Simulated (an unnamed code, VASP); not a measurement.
Nb in VASP and in the unnamed code

File INCAR:

```
PREC = Accurate
ENCUT = 520
EDIFF = 1E-6
ISMEAR = -1
SIGMA = 0.08
LREAL = False
LASPH = True
NELM = 80
ALGO = Normal
ISIF = 2
LWAVE = False
LCHARG = True
GGA = PE
LELF = True
LVHAR = True
NBANDS = 20
```

The input KPOINTS:

```
regular mesh
0
Gamma
  11 11 11
```

The input POSCAR:

```
Nb
1.0
    0.0000000000      2.8964242119      2.8964242119
    2.8964242119      0.0000000000      2.8964242119
    2.8964242119      2.8964242119      0.0000000000
Nb
2
Direct
    0.0000000000      0.0000000000      0.0000000000
    0.2500000000      0.2500000000      0.2500000000
```

Input for the unnamed code:

```yaml
crystal:
  lattice:
    - [0.0, 2.8964242119, 2.8964242119]
    - [2.8964242119, 0.0, 2.8964242119]
    - [2.8964242119, 2.8964242119, 0.0]
  atoms:
    - { symbol: Nb, position: [0.0, 0.0, 0.0] }
    - { symbol: Nb, position: [0.25, 0.25, 0.25] }
kpoints:
  mp_grid: { grid: [11, 11, 11] }
scf:
  occupations: { method: fermi_dirac, width: 0.08 }
hamiltonian:
  xc: pbe
  pseudopotentials: { kind: all_electron, lapw: { basis_error: 0.0005 } }
output:
  forces: true
  stress: true
  eigenvalues: true
```

Change from the starting cell: volume scaled by 0.9405.

Alike in both runs: task single point; functional PBE; k mesh 11 × 11 × 11; occupations fermi-dirac, width 0.08 eV; no spin polarisation.

|  | VASP | unnamed code |
| --- | --- | --- |
| version | VASP 6.6.1 | unnamed code |
| potentials or method | VASP PAW PBE potentials, release 64 (Nb_sv), cutoff 520 eV | all-electron LAPW, scalar-relativistic |

|  | VASP | unnamed code | unnamed code less VASP |
| --- | --- | --- | --- |
| pressure (GPa) | 4.6 | 4.6 | -0.01 |

The unnamed code ran all-electron here, and VASP with PAW potentials.
